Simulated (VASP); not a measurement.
Wanted: the native input for a VASP 6.6.1 run.

```yaml
Task: single point
Functional: r2SCAN
Potentials_or_basis: VASP PAW PBE potentials, release 64 (S, Au, Bi_d)
Cutoff: 520 eV
k_mesh: 4 × 4 × 4
Occupations: fermi-dirac, width 0.1 eV
Spin: no spin polarisation
Hubbard_terms: Au d U = 2.0 eV
Dipole_correction: no
Further_INCAR_settings: ALGO = Normal; EDIFF = 1e-07; NBANDS = 50
```

The system is Bi2Au3S3.

```
CELL_PARAMETERS angstrom
5.71662 0.00000 0.00000
-2.85831 4.95074 0.00000
-2.85831 1.65025 6.61620
ATOMIC_POSITIONS crystal
S 0.50000 0.50000 0.50000
S 0.08070 0.91930 0.24210
S 0.91930 0.08070 0.75790
Au 0.50000 0.00000 0.00000
Au 0.00000 0.50000 0.00000
Au 0.50000 0.50000 0.00000
Bi 0.24230 0.75770 0.72690
Bi 0.75770 0.24230 0.27310
```

The input as run:

POSCAR

```
Bi2Au3S3
1.0
    5.7166190000      0.0000000000      0.0000000000
   -2.8583100000      4.9507420000      0.0000000000
   -2.8583100000      1.6502470000      6.6161980000
S Au Bi
3 3 2
Direct
    0.5000000000      0.5000000000      0.5000000000
    0.0807000000      0.9193000000      0.2421000000
    0.9193000000      0.0807000000      0.7579000000
    0.5000000000      0.0000000000      0.0000000000
    0.0000000000      0.5000000000      0.0000000000
    0.5000000000      0.5000000000      0.0000000000
    0.2423000000      0.7577000000      0.7269000000
    0.7577000000      0.2423000000      0.2731000000
```

INCAR.step1

```
SYSTEM = Bi2Au3S3
ALGO = Normal ; EDIFF = 1E-4
ENCUT = 520 ; GGA = PE
ISMEAR = -1 ; LASPH = .True.
LCHARG = .False. ; LDAU = .True.
LDAUJ = 0 0 0 ; LDAUL = -1 2 -1
LDAUTYPE = 2 ; LDAUU = 0 2 0
LMAXMIX = 4 ; LREAL = .False.
LWAVE = .True. ; NBANDS = 50
NELM = 150 ; PREC = Accurate
SIGMA = 0.1
```

INCAR.step2

```
SYSTEM = Bi2Au3S3
ALGO = Normal ; EDIFF = 1E-7
ENCUT = 520 ; ISIF = 2
ISMEAR = -1 ; ISTART = 1
LASPH = .True. ; LCHARG = .True.
LDAU = .True. ; LDAUJ = 0 0 0
LDAUL = -1 2 -1 ; LDAUPRINT = 1
LDAUTYPE = 2 ; LDAUU = 0 2 0
LELF = .True. ; LMAXMIX = 4
LMIXTAU = .True. ; LREAL = .False.
LVHAR = .True. ; LWAVE = .False.
METAGGA = R2SCAN ; NBANDS = 50
NELM = 150 ; PREC = Accurate
SIGMA = 0.1
```

KPOINTS

```
k-points
0
Gamma
  4 4 4
  0 0 0
```

Potentials or basis: VASP PAW PBE potentials, release 64 (S, Au, Bi_d).

The run is started by

```sh
$ cat potpaw_PBE.64/S/POTCAR potpaw_PBE.64/Au/POTCAR potpaw_PBE.64/Bi_d/POTCAR > POTCAR
$ cp INCAR.step1 INCAR
$ mpirun -np 1 vasp_std > vasp.out
$ cp INCAR.step2 INCAR
$ mpirun -np 1 vasp_std > vasp.out
```

It gave:

The pressure is 13.2 GPa, the largest force is 10.272 eV/Å and the band gap on the k mesh is zero (an odd number of electrons rules out a gap without spin polarisation).

Caveat: the stress differs along the axes, from 6 to 27 GPa; the PAW data sets were made with another functional, which shifts forces and pressure a little; spin-orbit coupling is left out, which moves the levels of the heavy elements; U without spin polarisation on a metal has little footing.

Wall time 18 min on 1 thread of Intel Xeon 8481C, with other jobs on the host, peak memory 0.43 GiB.
